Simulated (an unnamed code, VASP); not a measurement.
**Two plane-wave programs on WS2**

Contents of INCAR:

```
ALGO = Normal
EDIFF = 1E-7
ENCUT = 520
GGA = PS
ISIF = 2
ISMEAR = 0
LASPH = T
LCHARG = T
LELF = T
LREAL = F
LVHAR = T
LWAVE = F
NBANDS = 35
NELM = 60
PREC = Accurate
SIGMA = 0.05
```

File KPOINTS:

```
k-points
0
Gamma
  12 12 2
```

The input POSCAR:

```
WS2
1.0
    3.1450493638      0.0000000000      0.0000000000
   -1.5725246819      2.7236926452      0.0000000000
    0.0000000000      0.0000000000     24.5298125127
W S
2 4
Direct
    0.3333333333      0.6666666667      0.6345659624
    0.6666666667      0.3333333333      0.3654340376
    0.3333333333      0.6666666667      0.2989660749
    0.6666666667      0.3333333333      0.5680485953
    0.3333333333      0.6666666667      0.4319514047
    0.6666666667      0.3333333333      0.7010339251
```

Input for the unnamed code:

```yaml
crystal:
  lattice:
    - [3.1450493638, 0.0, 0.0]
    - [-1.5725246819, 2.7236926452, 0.0]
    - [0.0, 0.0, 24.5298125127]
  atoms:
    - { symbol: W, position: [0.3333333333, 0.6666666667, 0.6345659624] }
    - { symbol: W, position: [0.6666666667, 0.3333333333, 0.3654340376] }
    - { symbol: S, position: [0.3333333333, 0.6666666667, 0.2989660749] }
    - { symbol: S, position: [0.6666666667, 0.3333333333, 0.5680485953] }
    - { symbol: S, position: [0.3333333333, 0.6666666667, 0.4319514047] }
    - { symbol: S, position: [0.6666666667, 0.3333333333, 0.7010339251] }
basis:
  ecutwfc: 420
kpoints:
  mp_grid: { grid: [12, 12, 2] }
hamiltonian:
  xc: pbesol
  pseudopotentials: { kind: paw, paw: { folder: soft_1 } }
scf:
  occupations: { method: gaussian, width: 0.05 }
output:
  forces: true
  stress: true
  eigenvalues: true
```

Alike in both runs: task single point; functional PBEsol; k mesh 12 × 12 × 2; occupations gaussian, width 0.05 eV; no spin polarisation.

```csv
,VASP,unnamed code
version,VASP 6.6.1,unnamed code
potentials or method,"VASP PAW PBE potentials, release 64 (W_sv, S)","scalar-relativistic, plane waves, PAW"
plane-wave cutoff (eV),520,420
valence electrons in the cell,52,52
```

VASP gave:

- gap on the k mesh at the Fermi level (eV): 1.55
- least direct gap on the mesh (eV): 2.07
- rms of the force components (eV/Å): 0.549

Task: What did the unnamed code give for the same quantities?

Result: gap on the k mesh at the Fermi level (eV): 1.55; least direct gap on the mesh (eV): 2.07; rms of the force components (eV/Å): 0.557.

VASP's potentials were made for PBE, not for PBEsol, and the unnamed code warns of the same on its side. Atom by atom the forces differ by 0.009 eV/Å (rms over components).

Spin-orbit coupling is off throughout.

Time and hardware:

- unnamed code: 17 s of wall time on 2 threads of an Arm Neoverse N1, started by `dft run input.yaml --threads 2 --pin off --max-ram 4096MiB --backend cpu --events-out ev --progress --plain --runs-dir out`.

Each run was timed once on a shared host, so it is rough. A run may also have computed things that aren't shown. The unnamed code was a development build.
